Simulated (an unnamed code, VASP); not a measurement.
## Two plane-wave programs on Ta15N16

The input INCAR:

```
  ALGO = Normal
  EDIFF = 1E-6
  ENCUT = 520
  GGA = PE
  GGA_COMPAT = F
  ISIF = 2
  ISMEAR = 1
  LASPH = T
  LCHARG = F
  LREAL = Auto
  LWAVE = F
  NBANDS = 144
  NELM = 120
  PREC = Accurate
  SIGMA = 0.1
```

KPOINTS

```
k-points
0
Gamma
  2 2 2
```

Contents of POSCAR:

```
Ta15N16
1.0
   -4.4157308800      4.4157308800      4.4157308800
    4.4157308800     -4.4157308800      4.4157308800
    4.4157308800      4.4157308800     -4.4157308800
Ta N
15 16
Direct
   -0.0219086000      0.0172804100      0.4913109400
    0.4598984400      0.5132211500      0.5014191900
   -0.0247832900      0.5205035300      0.0183249600
    0.0202532100      0.7450386000      0.7521912100
    0.2020809400     -0.0029474000      0.2435055000
    0.2561109300      0.2543753900      0.0167464500
    0.2155861100      0.4925637800      0.7283784700
    0.2600634100      0.7372592000      0.5016072400
    0.5111564900      0.0463710600      0.0212648500
    0.5164594800      0.2560131500      0.7677746900
    0.5308005600      0.7646239700      0.2615890700
    0.7087759100     -0.0106812200      0.7527158600
    0.7679284000      0.2548667100      0.4919565500
    0.7198402100      0.4630789600      0.2295113000
    0.7781117900      0.7724908300      0.0193193500
   -0.0041114200      0.0002116400     -0.0252267800
   -0.0078952100      0.2564021300      0.7718317600
   -0.0167938900      0.5138330100      0.4730849400
   -0.0147606600      0.7528405200      0.2870150200
    0.2427656100      0.0053478800      0.7340297700
    0.2586772600      0.2547887600      0.5046116500
    0.2512129500      0.5099923200      0.2300382400
    0.2467832200      0.7545425300      0.0173432800
    0.5050059400      0.0013611200      0.4871949100
    0.4944912000      0.2540088300      0.2914047300
    0.4929938000      0.5056756000     -0.0155279900
    0.4883766300      0.7569990400      0.7888195000
    0.7248072800     -0.0037532300      0.2141282600
    0.7778335500      0.2550761300      0.0154316700
    0.7583600700      0.5082641900      0.7403098900
    0.7468885800      0.7561728000      0.5185425900
```

Input for the unnamed code:

```yaml
crystal:
  lattice:
    - [-4.41573088, 4.41573088, 4.41573088]
    - [4.41573088, -4.41573088, 4.41573088]
    - [4.41573088, 4.41573088, -4.41573088]
  atoms:
    - { symbol: Ta, position: [-0.0219086, 0.01728041, 0.49131094] }
    - { symbol: Ta, position: [0.45989844, 0.51322115, 0.50141919] }
    - { symbol: Ta, position: [-0.02478329, 0.52050353, 0.01832496] }
    - { symbol: Ta, position: [0.02025321, 0.7450386, 0.75219121] }
    - { symbol: Ta, position: [0.20208094, -0.0029474, 0.2435055] }
    - { symbol: Ta, position: [0.25611093, 0.25437539, 0.01674645] }
    - { symbol: Ta, position: [0.21558611, 0.49256378, 0.72837847] }
    - { symbol: Ta, position: [0.26006341, 0.7372592, 0.50160724] }
    - { symbol: Ta, position: [0.51115649, 0.04637106, 0.02126485] }
    - { symbol: Ta, position: [0.51645948, 0.25601315, 0.76777469] }
    - { symbol: Ta, position: [0.53080056, 0.76462397, 0.26158907] }
    - { symbol: Ta, position: [0.70877591, -0.01068122, 0.75271586] }
    - { symbol: Ta, position: [0.7679284, 0.25486671, 0.49195655] }
    - { symbol: Ta, position: [0.71984021, 0.46307896, 0.2295113] }
    - { symbol: Ta, position: [0.77811179, 0.77249083, 0.01931935] }
    - { symbol: "N", position: [-0.00411142, 0.00021164, -0.02522678] }
    - { symbol: "N", position: [-0.00789521, 0.25640213, 0.77183176] }
    - { symbol: "N", position: [-0.01679389, 0.51383301, 0.47308494] }
    - { symbol: "N", position: [-0.01476066, 0.75284052, 0.28701502] }
    - { symbol: "N", position: [0.24276561, 0.00534788, 0.73402977] }
    - { symbol: "N", position: [0.25867726, 0.25478876, 0.50461165] }
    - { symbol: "N", position: [0.25121295, 0.50999232, 0.23003824] }
    - { symbol: "N", position: [0.24678322, 0.75454253, 0.01734328] }
    - { symbol: "N", position: [0.50500594, 0.00136112, 0.48719491] }
    - { symbol: "N", position: [0.4944912, 0.25400883, 0.29140473] }
    - { symbol: "N", position: [0.4929938, 0.5056756, -0.01552799] }
    - { symbol: "N", position: [0.48837663, 0.75699904, 0.7888195] }
    - { symbol: "N", position: [0.72480728, -0.00375323, 0.21412826] }
    - { symbol: "N", position: [0.77783355, 0.25507613, 0.01543167] }
    - { symbol: "N", position: [0.75836007, 0.50826419, 0.74030989] }
    - { symbol: "N", position: [0.74688858, 0.7561728, 0.51854259] }
basis:
  ecutwfc: 420
  xc_grid: 2
hamiltonian:
  xc: pbe
  pseudopotentials: { kind: paw, paw: { folder: soft_1 } }
kpoints:
  mp_grid: { grid: [2, 2, 2] }
scf:
  occupations: { method: methfessel_paxton, width: 0.1 }
  max_iter: 190
output:
  forces: true
  eigenvalues: true
checkpoint:
  write: "../q0.end.mesh.run"
  compress: false
  write_wavefunctions: false
  write_every: 100000
```

Alike in both runs: task single point; functional PBE; k mesh 2 × 2 × 2; occupations methfessel-paxton of order 1, width 0.1 eV; no spin polarisation.

```csv
,VASP,unnamed code
version,VASP 6.6.1,unnamed code
potentials or method,"VASP PAW PBE potentials, release 64 (Ta_pv, N)",plane-wave PAW DFT
plane-wave cutoff (eV),520,420
valence electrons in the cell,245,275
```

VASP gave:

| Quantity | Value |
| --- | --- |
| rms of the force components (eV/Å) | 0.702 |

Q: Which values does the unnamed code return?

A: rms of the force components (eV/Å): 0.705.

Atom by atom the forces differ by 0.012 eV/Å (rms over components). VASP's potentials hold 245 valence electrons a cell and the unnamed code's 275, so a difference there can come from the potentials and not from the codes.

The k mesh is coarse, so the values compare programs but aren't converged. Neither program's run includes spin-orbit coupling.

Cost of the runs:

- unnamed code: 2.9 s of wall time on 8 threads of an Intel Xeon 6975P-C (Granite Rapids), started by `dft run input.yaml --threads 8 --pin off --max-ram 19783MiB --backend cpu --events-out ev --progress --plain --runs-dir out`.

Each time is that of a single run on a host shared with other jobs, which can slow it. A run may also have computed things that aren't shown. The unnamed code was a development build. These times show the scale of the cost.
